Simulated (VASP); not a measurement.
# SbPCO in VASP: single point with PBE+D3(BJ)

Aim: the single point of SbPCO with PBE+D3(BJ).

All numbers are computed with VASP 6.6.1; they aren't measurements. Logs are shortened: lines on timing, memory, paths and dates and some standing lists are left out, and cuts for length are marked.

## Step 1: The cell of the first run

The cell holds a slab with vacuum, 4 atoms: a = 3.696 Å, b = 3.696 Å, c = 20.293 Å, α = 90.00°, β = 90.00°, γ = 120.00°.

## Step 2: Single point, PBE+D3(BJ)

INCAR

```
PREC = Accurate ; ENCUT = 520
EDIFF = 1E-6 ; ISMEAR = 0
SIGMA = 0.05 ; LREAL = False
LASPH = True ; NELM = 120
ALGO = Normal ; ISIF = 2
LWAVE = False ; LCHARG = False
LDIPOL = True ; IDIPOL = 3
DIPOL = 0.5 0.5 0.341 ; GGA = PE
IVDW = 12 ; NBANDS = 18
GGA_COMPAT = False ; NELMDL = -8
```

KPOINTS

```
Automatic mesh
0
Gamma
  9 9 1
```

POSCAR

```
SbPCO
1.0
    3.6961359713      0.0000000000      0.0000000000
   -1.8480679856      3.2009476470      0.0000000000
    0.0000000000      0.0000000000     20.2925726084
P Sb O C
1 1 1 1
Direct
    0.3333333333      0.6666666667      0.2682051563
    0.6666666667      0.3333333333      0.1971164562
    0.8333333333      1.0000000000      0.4209704099
    0.8333333333      1.0000000000      0.4776413910
```

Potentials or basis: VASP PAW PBE potentials, release 64 (P, Sb, O, C).

Command:

```console
$ cat potpaw_PBE.64/P/POTCAR potpaw_PBE.64/Sb/POTCAR potpaw_PBE.64/O/POTCAR potpaw_PBE.64/C/POTCAR > POTCAR
$ mpirun -np 1 vasp_std > vasp.out
```

OUTCAR:

```text
PREC = Accurate
   ENCUT = 520
   EDIFF = 1E-6
   ISMEAR = 0
   LREAL = False
   LASPH = True
   NELM = 120
   ISIF = 2
   GGA = PE
   IVDW = 12
   NELMDL = -8
 IVDW          = 12

 ion  position               nearest neighbor table
   1  0.333  0.667  0.268-   2 2.58   2 2.58   2 2.58
   2  0.667  0.333  0.197-   1 2.58   1 2.58   1 2.58
   3  0.833  0.000  0.421-   4 1.15
   4  0.833  0.000  0.478-   3 1.15

  LATTYP: Found a hexagonal cell.
 ALAT       =     3.6961359713
 C/A-ratio  =     5.4902126886

  Lattice vectors:

 A1 = (   3.6961359713,   0.0000000000,   0.0000000000)
 A2 = (  -1.8480679856,   3.2009476470,   0.0000000000)
 A3 = (   0.0000000000,   0.0000000000,  20.2925726084)

Analysis of symmetry for initial positions (statically):
=====================================================================
 Subroutine PRICEL returns:
 Original cell was already a primitive cell.

 Routine SETGRP: Setting up the symmetry group for a
 hexagonal supercell.

 Subroutine GETGRP returns: Found  1 space group operations
 (whereof  1 operations were pure point group operations)
 out of a pool of 24 trial point group operations.

The static configuration has the point symmetry C_1 .

Analysis of symmetry for dynamics (positions and initial velocities):
=====================================================================
 Subroutine PRICEL returns:
 Original cell was already a primitive cell.

 Routine SETGRP: Setting up the symmetry group for a
 hexagonal supercell.

 Subroutine GETGRP returns: Found  1 space group operations
 (whereof  1 operations were pure point group operations)
 out of a pool of 24 trial point group operations.

The dynamic configuration has the point symmetry C_1 .

 Subroutine INISYM returns: Found  1 space group operations
 (whereof  1 operations are pure point group operations),
 and found     1 'primitive' translations

----------------------------------------------------------------------------------------

                                     Primitive cell

  volume of cell :     240.0842

  direct lattice vectors                    reciprocal lattice vectors
     3.696135971  0.000000000  0.000000000     0.270552817  0.156203742  0.000000000
    -1.848067986  3.200947647  0.000000000     0.000000000  0.312407484  0.000000000
     0.000000000  0.000000000 20.292572608     0.000000000  0.000000000  0.049279114

  length of vectors
     3.696135971  3.696135971 20.292572608     0.312407484  0.312407484  0.049279114

  position of ions in fractional coordinates (direct lattice)
     0.333333333  0.666666667  0.268205156
     0.666666667  0.333333333  0.197116456
     0.833333333  0.000000000  0.420970410
     0.833333333  0.000000000  0.477641391

  ion indices of the primitive-cell ions
   primitive index   ion index
                 1           1
                 2           2
                 3           3
                 4           4

----------------------------------------------------------------------------------------

 KPOINTS: Automatic mesh

Automatic generation of k-mesh.
 Grid dimensions read from file:
 generate k-points for:    9    9    1

 Generating k-lattice:

  Cartesian coordinates                     Fractional coordinates (reciprocal lattice)
     0.030061424  0.017355971  0.000000000     0.111111111  0.000000000  0.000000000
     0.000000000  0.034711943  0.000000000     0.000000000  0.111111111  0.000000000
     0.000000000  0.000000000  0.049279114     0.000000000  0.000000000  1.000000000

  Length of vectors
     0.034711943  0.034711943  0.049279114

  Shift w.r.t. Gamma in fractional coordinates (k-lattice)
     0.000000000  0.000000000  0.000000000

 Subroutine IBZKPT returns following result:
 ===========================================

 Found     41 irreducible k-points:

 Following reciprocal coordinates:
            Coordinates               Weight
  0.000000  0.000000  0.000000      1.000000
  0.111111  0.000000  0.000000      2.000000
  0.000000  0.111111  0.000000      2.000000
 -0.111111  0.111111  0.000000      2.000000
  0.222222  0.000000  0.000000      2.000000
  0.000000  0.222222  0.000000      2.000000
[... 16 lines left out ...]
  0.333333  0.111111  0.000000      2.000000
 -0.111111  0.444444  0.000000      2.000000
 [... further k-points ...]
   k-points           NKPTS =     41   k-points in BZ     NKDIM =     41   number of bands    NBANDS=     18
   number of dos      NEDOS =    301   number of ions     NIONS =      4
   total plane-waves  NPLWV = 125440
   dimension x,y,z NGX =    28 NGY =   28 NGZ =  160
   dimension x,y,z NGXF=    56 NGYF=   56 NGZF=  320
   ions per type =               1   1   1   1
   NGX,Y,Z   is equivalent  to a cutoff of  12.59, 12.59, 13.11 a.u.
   NGXF,Y,Z  is equivalent  to a cutoff of  25.19, 25.19, 26.22 a.u.
 SYSTEM =  unknown system
   PREC   = accura    normal or accurate (medium, high low for compatibility)
   ISTART =      0    job   : 0-new  1-cont  2-samecut
   ICHARG =      2    charge: 1-file 2-atom 10-const
   ISPIN  =      1    spin polarized calculation?
   LNONCOLLINEAR =      F non collinear calculations
   LSORBIT =      F    spin-orbit coupling
   LASPH  =      T    aspherical Exc in radial PAW
   ENCUT  =  520.0 eV  38.22 Ry    6.18 a.u.   6.87  6.87 37.73*2*pi/ulx,y,z
   NELM   =    120;   NELMIN=  2; NELMDL= -8     # of ELM steps
   EDIFF  = 0.1E-05   stopping-criterion for ELM
   LREAL  =      F    real-space projection
   EDIFFG = 0.1E-04   stopping-criterion for IOM
   NSW    =      0    number of steps for IOM
   IBRION =     -1    ionic relax: 0-MD 1-quasi-New 2-CG
   NFREE  =      0    steps in history (QN), initial steepest desc. (CG)
   ISIF   =      2    stress and relaxation
   ISYM   =      2    0-nonsym 1-usesym 2-fastsym
   POTIM  = 0.5000    time-step for ionic-motion
   TEBEG  =    0.0;   TEEND  =   0.0 temperature during run
   PSTRESS=    0.0 pullay stress
   NELECT =      20.0000    total number of electrons
   NUPDOWN=      -1.0000    fix difference up-down
   EMIN   =  10.00;   EMAX   =-10.00  energy-range for DOS
   EFERMI =   0.00;   METHOD = LEGACY
   ISMEAR =     0;   SIGMA  =   0.05  broadening in eV -4-tet -1-fermi 0-gaus
   EFERMI_NEDOS =   21; number of points for ismear=-14 and -15
   IALGO  =     38    algorithm
   IMIX   =      4    mixing-type and parameters
     AMIX     =   0.40;   BMIX     =  1.00
     AMIX_MAG =   1.60;   BMIX_MAG =  1.00
  volume/ion in A,a.u.               =      60.02       405.04
  Fermi-wavevector in a.u.,A,eV,Ry     =   0.714985  1.351126  6.955347  0.511204
  Thomas-Fermi vector in A             =   1.803028
   LORBIT       =      0    0 simple, 1 ext, 2 COOP (PROOUT), +10 PAW based schemes
   GGA     = PE    functional components
   LHFCALC =     F    Hartree Fock is set to
   AEXX    =    0.0000 exact exchange contribution
   IVDW    =    12    specifies the selected vdW correction
   LEPSILON=     F    determine dielectric tensor
   LRPA    =     F    only Hartree local field effects (RPA)
 non-spin polarized calculation
 Gauss-broadening in eV      SIGMA  =   0.05
  energy-cutoff  :      520.00
  volume of cell :      240.08
 maximum number of plane-waves:      6495
   NGX = 13   NGY = 13   NGZ = 75

 dipolmoment           0.000000      0.000000     -0.000043 electrons x Angstroem

 number of electron      19.9999999 magnetization

 dipolmoment           0.000000      0.000000      0.065568 electrons x Angstroem

 Free energy of the ion-electron system (eV)
  ---------------------------------------------------
  ext. energy  EPLUGINS =         0.00000000
  ---------------------------------------------------
  free energy    TOTEN  =       -23.98603893 eV

  energy without entropy =      -23.98603893  energy(sigma->0) =      -23.98603893

 E-fermi :  -2.2599     XC(G=0):  -3.8130

 val. band max:       -2.5674305674   @ k =   0.0000   0.0000   0.0000
 cond. band min:      -0.8849845340   @ k =   0.0000   0.3333   0.0000
 fundamental gap:      1.6824460333
 Fermi energy:        -2.2598770649

 k-point     1 :       0.0000    0.0000    0.0000
  band No.  band energies     occupation
      1     -26.3347      2.00000
      2     -14.9868      2.00000
      3     -11.3112      2.00000
      4      -8.8100      2.00000
      5      -8.5661      2.00000
      6      -8.5649      2.00000
[... 10 lines left out ...]
     17       3.2325      0.00000
     18       3.4628      0.00000

 k-point     2 :       0.1111    0.0000    0.0000
  band No.  band energies     occupation
      1     -26.3296      2.00000
      2     -14.8254      2.00000
      3     -11.2942      2.00000
      4      -8.7721      2.00000
      5      -8.6356      2.00000
      6      -8.5807      2.00000
[... 10 lines left out ...]
     17       3.4143      0.00000
     18       3.6517      0.00000

 k-point     3 :       0.0000    0.1111    0.0000
  band No.  band energies     occupation
      1     -26.3296      2.00000
      2     -14.8254      2.00000
      3     -11.2944      2.00000
      4      -8.7699      2.00000
      5      -8.6385      2.00000
      6      -8.5797      2.00000
[... 10 lines left out ...]
     17       3.4150      0.00000
     18       3.6519      0.00000

 k-point     4 :      -0.1111    0.1111    0.0000
  band No.  band energies     occupation
      1     -26.3296      2.00000
      2     -14.8254      2.00000
      3     -11.2948      2.00000
      4      -8.7657      2.00000
      5      -8.6424      2.00000
      6      -8.5795      2.00000
[... 10 lines left out ...]
     17       3.4154      0.00000
     18       3.6454      0.00000

 k-point     5 :       0.2222    0.0000    0.0000
  band No.  band energies     occupation
      1     -26.3167      2.00000
      2     -14.3498      2.00000
      3     -11.2513      2.00000
      4      -8.8762      2.00000
      5      -8.7275      2.00000
      6      -8.6177      2.00000
[... 10 lines left out ...]
     17       3.9345      0.00000
     18       4.0839      0.00000

 k-point     6 :       0.0000    0.2222    0.0000
  band No.  band energies     occupation
      1     -26.3167      2.00000
      2     -14.3498      2.00000
      3     -11.2520      2.00000
      4      -8.8694      2.00000
      5      -8.7347      2.00000
      6      -8.6160      2.00000
[... 10 lines left out ...]
     17       3.9394      0.00000
     18       4.0933      0.00000

 k-point     7 :      -0.2222    0.2222    0.0000
  band No.  band energies     occupation
      1     -26.3167      2.00000
      2     -14.3499      2.00000
      3     -11.2531      2.00000
      4      -8.8571      2.00000
      5      -8.7446      2.00000
      6      -8.6165      2.00000
[... 10 lines left out ...]
     17       3.9383      0.00000
     18       4.0698      0.00000

 k-point     8 :       0.3333    0.0000    0.0000
  band No.  band energies     occupation
      1     -26.3019      2.00000
      2     -13.6003      2.00000
      3     -11.2025      2.00000
      4      -9.3592      2.00000
      5      -9.0239      2.00000
      6      -8.6600      2.00000
[... 10 lines left out ...]
     17       4.2944      0.00000
     18       4.8107      0.00000
[... 229 lines left out ...]
     17       4.2123      0.00000
     18       4.4901      0.00000

 k-point    20 :      -0.2222    0.3333    0.0000
  band No.  band energies     occupation
      1     -26.3067      2.00000
      2     -13.8892      2.00000
      3     -11.2211      2.00000
      4      -9.0180      2.00000
      5      -8.9382      2.00000
      6      -8.6672      2.00000
[... 10 lines left out ...]
     17       4.1888      0.00000
     18       4.4845      0.00000

 k-point    21 :       0.1111    0.2222    0.0000
  band No.  band energies     occupation
      1     -26.3067      2.00000
      2     -13.8890      2.00000
      3     -11.2190      2.00000
      4      -9.0431      2.00000
      5      -8.9154      2.00000
      6      -8.6687      2.00000
[... 10 lines left out ...]
     17       4.2296      0.00000
     18       4.4944      0.00000

 k-point    22 :       0.3333   -0.1111    0.0000
  band No.  band energies     occupation
      1     -26.3067      2.00000
      2     -13.8891      2.00000
      3     -11.2191      2.00000
      4      -9.0403      2.00000
      5      -8.9183      2.00000
      6      -8.6683      2.00000
[... 10 lines left out ...]
     17       4.1969      0.00000
     18       4.4872      0.00000

 k-point    23 :       0.3333    0.1111    0.0000
  band No.  band energies     occupation
      1     -26.2944      2.00000
      2     -13.0530      2.00000
      3     -11.1788      2.00000
      4      -9.9100      2.00000
      5      -9.0872      2.00000
      6      -8.7187      2.00000
[... 10 lines left out ...]
     17       4.5857      0.00000
     18       5.4387      0.00000

 k-point    24 :      -0.1111    0.4444    0.0000
  band No.  band energies     occupation
      1     -26.2945      2.00000
      2     -13.0532      2.00000
      3     -11.1813      2.00000
      4      -9.9056      2.00000
      5      -9.0882      2.00000
      6      -8.7183      2.00000
[... 10 lines left out ...]
     17       4.5929      0.00000
     18       5.4279      0.00000

 [... further k-points ...]

------------------------ aborting loop because EDIFF is reached ----------------------------------------

 vacuum level on the upper side and lower side of the slab       (xc-potential included)         0.481        -0.497

 Edisp (eV)   -0.59358

 E8    (eV) :    -0.2444

  FORCE on cell =-STRESS in cart. coord.  units (eV):
  Direction    XX          YY          ZZ          XY          YZ          ZX
  --------------------------------------------------------------------------------------
  -------------------------------------------------------------------------------------
  Total      -0.03010    -0.02254    -0.77455     0.03727     0.04063     0.05577
  in kB      -0.20086    -0.15040    -5.16889     0.24869     0.27117     0.37216
  external pressure =       -1.84 kB  Pullay stress =        0.00 kB

 VOLUME and BASIS-vectors are now :
 -----------------------------------------------------------------------------
  energy-cutoff  :      520.00
  volume of cell :      240.08
      direct lattice vectors                 reciprocal lattice vectors
     3.696135971  0.000000000  0.000000000     0.270552817  0.156203742  0.000000000
    -1.848067986  3.200947647  0.000000000     0.000000000  0.312407484  0.000000000
     0.000000000  0.000000000 20.292572608     0.000000000  0.000000000  0.049279114

 POSITION                                       TOTAL-FORCE (eV/Angst)
 -----------------------------------------------------------------------------------
     -0.00000      2.13397      5.44257        -0.017883     -0.011156      0.021315
      1.84807      1.06698      4.00000        -0.000713     -0.001998     -0.037131
      3.08011      0.00000      8.54257         0.021695      0.015775      0.726920
      3.08011      0.00000      9.69257        -0.003099     -0.002622     -0.711104
 -----------------------------------------------------------------------------------
    total drift:                               -0.000411      0.000024      0.000764

  FREE ENERGIE OF THE ION-ELECTRON SYSTEM (eV)
  ---------------------------------------------------
  free  energy   TOTEN  =       -24.5796213733 eV

  energy  without entropy=      -24.5796213733  energy(sigma->0) =      -24.57962137

 vacuum level on the upper side and lower side of the slab         3.556         2.556
```

Wall time 9.4 min (1 thread of Intel Xeon 8481C, shared host); peak memory 0.48 GiB.

What came out:

| Property | Result |
| --- | --- |
| Free energy | -24.5796 eV |
| Largest force | 0.727 eV/Å |
| Band gap on the k mesh | 1.68 eV (least direct gap 2.21 eV) |
| Dispersion energy per atom | -0.148 eV |

Forces in eV/Å, atoms in the order of the input:
```
P   -0.018 -0.011  0.021
Sb  -0.001 -0.002 -0.037
O    0.022  0.016  0.727
C   -0.003 -0.003 -0.711
```

Caveat: spin-orbit coupling is left out, which moves the levels of the heavy elements.
